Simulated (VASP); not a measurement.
Wanted: the native input for a VASP 6.6.1 run.

| Quantity | Value |
| --- | --- |
| Task | single point |
| Functional | PBE |
| Potentials or basis | VASP PAW PBE potentials, release 64 (Mg, O) |
| Cutoff | 520 eV |
| k mesh | 2 × 2 × 2 |
| Occupations | gaussian, width 0.05 eV |
| Spin | collinear spin |
| Dipole correction | no |
| Further INCAR settings | LREAL = Auto; ALGO = Normal; EDIFF = 1e-07; NBANDS = 133 |

The structure of Mg24O25 (a cell with a defect) lies in POSCAR:

```
Mg24O25
1.0
    5.2295670000     -3.0192920000     -4.1780410000
   -5.2295670000      3.0192920000     -4.1780410000
    5.2295670000      9.0578750000      4.1780400000
Mg O
24 25
Direct
    0.7910606876      0.6263068655      0.1684528080
    0.2887660752      0.1327110698      0.1736916761
    0.6278163026      0.9528806763      0.3311016751
    0.1225274723      0.4524580743      0.3293007423
    0.4617504046      0.2911424530      0.5026504917
    0.9631470761      0.7897254141      0.5058188020
    0.2924905144      0.6261760329      0.6687396467
    0.7878032361      0.1169968190      0.6627023900
    0.1239838164      0.9592380247      0.8367482455
    0.6230730140      0.4581284596      0.8350409647
    0.9475359863      0.2901424424     -0.0088434494
    0.4518045007      0.7892443771     -0.0022000738
    0.8663400343      0.0401459609      0.1613187936
    0.3678246577      0.5386805977      0.1646242652
    0.7069363507      0.3771365840      0.3376502911
    0.2015924819      0.8767602175      0.3360708654
    0.5406207871      0.6969475047      0.4932510719
    0.0384070951      0.2035417837      0.4987618478
    0.3776202345      0.0406729609      0.6693841025
    0.8818558211      0.5398058159      0.6761091108
    0.2062650068      0.3718975530      0.8321112600
    0.7054117178      0.8707304320      0.8303541448
    0.0415300016      0.7128423911      0.0044594146
    0.5368013793      0.2037257657     -0.0018087773
    0.0388524876      0.8796582378      0.1704050039
    0.5432646544      0.3730470502      0.1622518649
    0.8741202278      0.2058284471      0.3314382171
    0.3662924598      0.7167538589      0.3301044720
    0.7264536797      0.5435887122      0.5145331335
    0.2096640723      0.0424599359      0.5037420860
    0.5401749308      0.8687205505      0.6624755648
    0.0413438720      0.3698132933      0.6656340745
    0.3731858845      0.2075882607      0.8343784549
    0.8751089758      0.7089430434      0.8375025283
    0.2027106350      0.5410986314     -0.0035711949
    0.6987612851      0.0365661871     -0.0061239135
    0.6197053134      0.7872858442      0.1633324817
    0.1032318745      0.2862651228      0.1526153105
    0.4629114417      0.1129305062      0.3370027440
    0.9551675812      0.6237551162      0.3356824892
    0.2861092265      0.4566861448      0.5046836174
    0.7905347317      0.9500644777      0.4967936048
    0.1305744546      0.7934040029      0.6732445198
    0.6266230929      0.2888417096      0.6707645313
    0.9543089077      0.1211643560      0.8297503956
    0.4561454781      0.6225186343      0.8327156744
    0.7881184739      0.4601189426      0.0015029750
    0.2892754581      0.9611196402      0.0045735108
    0.4145987346      0.4144147338      0.3335228984
```

The input as run:

INCAR

```
SYSTEM = Mg24O25
PREC = Accurate ; ENCUT = 520
EDIFF = 1E-7 ; ISMEAR = 0
SIGMA = 0.05 ; LREAL = Auto
LASPH = .TRUE. ; NELM = 150
ALGO = Normal ; ISIF = 2
LWAVE = .FALSE. ; LCHARG = .TRUE.
ISPIN = 2 ; MAGMOM = 0 0.5 0 0.5 0.5 0 0 0 0 0 0 0 0 0 0 0 0 0 0 0 0 0 0 0 0 0 0 0 0 0 0 0 0 0 0 0 0 0.5 0.5 0 0.5 0 0 0 0 0 0 0 0.5
LORBIT = 11 ; GGA = PE
LELF = .TRUE. ; LVHAR = .TRUE.
NBANDS = 133 ; LUSENCCL = .FALSE.
```

KPOINTS

```
regular mesh
0
G
  2 2 2
  0 0 0
```

Potentials or basis: VASP PAW PBE potentials, release 64 (Mg, O).

Run with:

```sh
$ cat potpaw_PBE.64/Mg/POTCAR potpaw_PBE.64/O/POTCAR > POTCAR
$ mpirun -np 1 vasp_std > vasp.out
```

It gave:

```yaml
Pressure: 5.7 GPa
Largest_force: 0.037 eV/Å
Band_gap_on_the_k_mesh: 0.18 eV
Net_moment: 2.00 μB per cell
Site_moments: Mg -0.00, +0.00, +0.01 (each value once); O +0.00, +0.18, -0.00, +0.14, +0.08, +0.02, +0.01, +0.15, +0.85 (each value once) μB
Valence_electrons_inside_the_program's_atomic_spheres: Mg 0.43, 0.40, 0.44, 0.41, 0.45 (each value once); O 5.11, 5.07, 5.10, 5.08, 4.89 (each value once)
```

Caveat: the k points lie up to 0.48 Å⁻¹ apart.

Run time: 9.4 min on 1 × NVIDIA H100 80GB with 1 thread of AMD EPYC 7R13 Processor (Zen 3) (shared host), peak memory 2 GiB.
